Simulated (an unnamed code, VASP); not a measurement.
**Two plane-wave programs on Al**

```
CELL_PARAMETERS angstrom
-1.63896 1.63896 1.56735
1.63896 -1.63896 1.56735
1.63896 1.63896 -1.56735
ATOMIC_POSITIONS crystal
Al 0.00000 0.00000 0.00000
```

Change from the starting cell: strain +0.030 along x and y, -0.015 along z, atoms carried along.

Alike in both runs: task single point; functional PBEsol; k mesh 20 × 20 × 20; occupations gaussian, width 0.15 eV; no spin polarisation.

|  | VASP | unnamed code |
| --- | --- | --- |
| version | VASP 6.6.1 | unnamed code |
| potentials or method | VASP PAW PBE potentials, release 64 (Al) | scalar-relativistic, plane waves, PAW |
| plane-wave cutoff (eV) | 520 | 420 |
| valence electrons in the cell | 3 | 3 |

```tsv
	VASP	unnamed code	unnamed code less VASP
gap on the k mesh at the Fermi level (eV)	none	none	-
pressure (GPa)	-1.1	-1.2	-0.05
traceless stress, the component that is largest in VASP (GPa)	-1.10	-1.10	+0.001
```

VASP's potentials were made for PBE, not for PBEsol. A gap of «none» marks a metal or a gap that the smearing closes.

Cost of the runs:

|  | VASP | unnamed code |
| --- | --- | --- |
| wall time | not given | 2.5 s |
| run on | 1 core | 1 thread |
| processor | Intel Xeon 8259CL | Intel Xeon Platinum 8488C (Sapphire Rapids) |
| launch command | `mpirun -np 1 vasp_std > vasp.out` | `dft run input.yaml --threads 1 --pin off --max-ram 2560MiB --backend cpu --events-out ev --progress --plain --runs-dir out` |

Each time is that of a single run on a shared host, so it is rough. A run may also have computed things that aren't shown. The unnamed code was a development build.
